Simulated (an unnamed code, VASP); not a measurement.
## NbC in VASP and in the unnamed code

INCAR

```
PREC = Accurate
ENCUT = 600
EDIFF = 1E-7
ISMEAR = -1
SIGMA = 0.05
LREAL = F
LASPH = T
NELM = 120
ALGO = Normal
ISIF = 3
LWAVE = F
LCHARG = F
GGA = PS
IVDW = 12
IBRION = 2
NSW = 60
EDIFFG = -0.01
GGA_COMPAT = F
NELMIN = 4
```

The input KPOINTS:

```
regular mesh
0
Gamma
  10 10 10
```

POSCAR

```
NbC
1.0
    0.0000000000      2.2345500000      2.2345500000
    2.2345500000      0.0000000000      2.2345500000
    2.2345500000      2.2345500000      0.0000000000
Nb C
1 1
Direct
    0.0000000000      0.0000000000      0.0000000000
    0.5000000000      0.5000000000      0.5000000000
```

The input input.yaml:

```yaml
crystal:
  lattice:
    - [0.0, 2.23455, 2.23455]
    - [2.23455, 0.0, 2.23455]
    - [2.23455, 2.23455, 0.0]
  atoms:
    - { symbol: Nb, position: [0.0, 0.0, 0.0] }
    - { symbol: C, position: [0.5, 0.5, 0.5] }
hamiltonian:
  xc: pbesol
  pseudopotentials: { kind: paw }
  dispersion: d3bj
kpoints:
  mp_grid: { grid: [10, 10, 10] }
scf:
  occupations: { method: fermi_dirac, width: 0.05 }
output:
  forces: true
  stress: true
relax:
  f_tol: 0.01
  max_steps: 40
  cell: { stress_tol: 0.05 }
```

Alike in both runs: task relaxation of cell and atoms; functional PBEsol; dispersion D3(BJ); k mesh 10 × 10 × 10; occupations fermi-dirac, width 0.05 eV; no spin polarisation.

|  | VASP | unnamed code |
| --- | --- | --- |
| version | VASP 6.6.1 | unnamed code |
| potentials or method | VASP PAW PBE potentials, release 64 (Nb_sv, C) | unnamed-code PAW |
| plane-wave cutoff (eV) | 600 | 420 |
| valence electrons in the cell | 17 | 17 |

The unnamed code gave:

| Item | Value |
| --- | --- |
| gap on the k mesh at the Fermi level, each at its own relaxed structure (eV) | none |
| relaxed volume (Å³/atom) | 10.78 |
| relaxed length of the cell vector where the two differ most (Å) | 3.124 |

Problem. Which values does VASP return?

Solution. gap on the k mesh at the Fermi level, each at its own relaxed structure (eV): none; relaxed volume (Å³/atom): 10.76; relaxed length of the cell vector where the two differ most (Å): 3.122.

VASP's potentials were made for PBE, not for PBEsol. A gap of «none» marks a metal or a gap that the smearing closes.

Noted on the unnamed code's run: the plane-wave basis is chosen anew once the cell has moved, so the energies of steps on either side of that aren't comparable.

Time and hardware:

- unnamed code: 4.2 s of wall time on 2 threads of an Arm Neoverse V1, started by `dft run input.yaml --threads 2 --pin off --max-ram 5632MiB --backend cpu --events-out ev --progress --plain --runs-dir out`.

Each run was timed once on a shared host, so it is rough. The unnamed code's time covers its whole relaxation, of 7 steps. The unnamed code was a development build.
